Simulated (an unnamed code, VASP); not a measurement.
**SnO2: VASP beside the unnamed code**

POSCAR

```
SnO2
1.0
    1.6170930752      0.9336291223      5.1846399907
   -1.6170930752      0.9336291223      5.1846399907
    0.0000000000     -1.8672582446      5.1846399907
Sn O
1 2
Direct
    0.5000000000      0.5000000000      0.5000000000
    0.2371700000      0.2371700000      0.2371700000
    0.7628300000      0.7628300000      0.7628300000
```

INCAR.step1

```
SYSTEM = SnO2
PREC = Accurate
ENCUT = 520
ISMEAR = 0
SIGMA = 0.05
LREAL = .FALSE.
LASPH = .TRUE.
NELM = 60
NBANDS = 20
GGA = PE
ALGO = Normal
EDIFF = 1E-4
LWAVE = .TRUE.
LCHARG = .FALSE.
```

The input INCAR.step2:

```
SYSTEM = SnO2
PREC = Accurate
ENCUT = 520
EDIFF = 1E-7
ISMEAR = 0
SIGMA = 0.05
LREAL = .FALSE.
LASPH = .TRUE.
NELM = 60
ALGO = Normal
ISIF = 2
LWAVE = .FALSE.
LCHARG = .FALSE.
METAGGA = R2SCAN
LMIXTAU = .TRUE.
NBANDS = 20
ISTART = 1
```

The input KPOINTS:

```
regular mesh
0
G
  12 12 12
  0 0 0
```

Input for the unnamed code:

```yaml
crystal:
  lattice:
    - [1.6170930752, 0.9336291223, 5.1846399907]
    - [-1.6170930752, 0.9336291223, 5.1846399907]
    - [0.0, -1.8672582446, 5.1846399907]
  atoms:
    - { symbol: Sn, position: [0.5, 0.5, 0.5] }
    - { symbol: O, position: [0.23717, 0.23717, 0.23717] }
    - { symbol: O, position: [0.76283, 0.76283, 0.76283] }
basis:
  ecutwfc: 500
kpoints:
  mp_grid: { grid: [12, 12, 12] }
hamiltonian:
  xc: r2scan
scf:
  occupations: { method: gaussian, width: 0.05 }
output:
  forces: true
  stress: true
  eigenvalues: true
```

Change from the starting cell: strain +0.000 along x and y, +0.080 along z, atoms carried along.

Alike in both runs: task single point; functional r2SCAN; k mesh 12 × 12 × 12; occupations gaussian, width 0.05 eV; no spin polarisation.

```csv
,VASP,unnamed code
version,VASP 6.6.1,unnamed code
potentials or method,"VASP PAW PBE potentials, release 64 (Sn_d, O)","scalar-relativistic, plane waves, PAW"
plane-wave cutoff (eV),520,500
valence electrons in the cell,26,26
```

```csv
,VASP,unnamed code,unnamed code less VASP
gap on the k mesh at the Fermi level (eV),2.43,2.45,+0.013
least direct gap on the mesh (eV),2.55,2.56,+0.011
pressure (GPa),-11.5,-12.3,-0.76
"traceless stress, the component that is largest in VASP (GPa)",-1.82,-1.40,+0.419
rms of the force components (eV/Å),0.756,0.791,+0.0353
```

VASP's potentials were made for PBE, not for r2SCAN. Atom by atom the forces differ by 0.035 eV/Å (rms over components).

Time and hardware:

- unnamed code: 14 s of wall time on 1 thread of an Intel Xeon at 2.7 GHz, started by `dft run input.yaml --threads 1 --pin off --max-ram 2560MiB --backend cpu --events-out ev --progress --plain --runs-dir out`.

Each time is that of a single run on a host shared with other jobs, which can slow it. A time includes anything else that the run computed. The unnamed code was a development build.
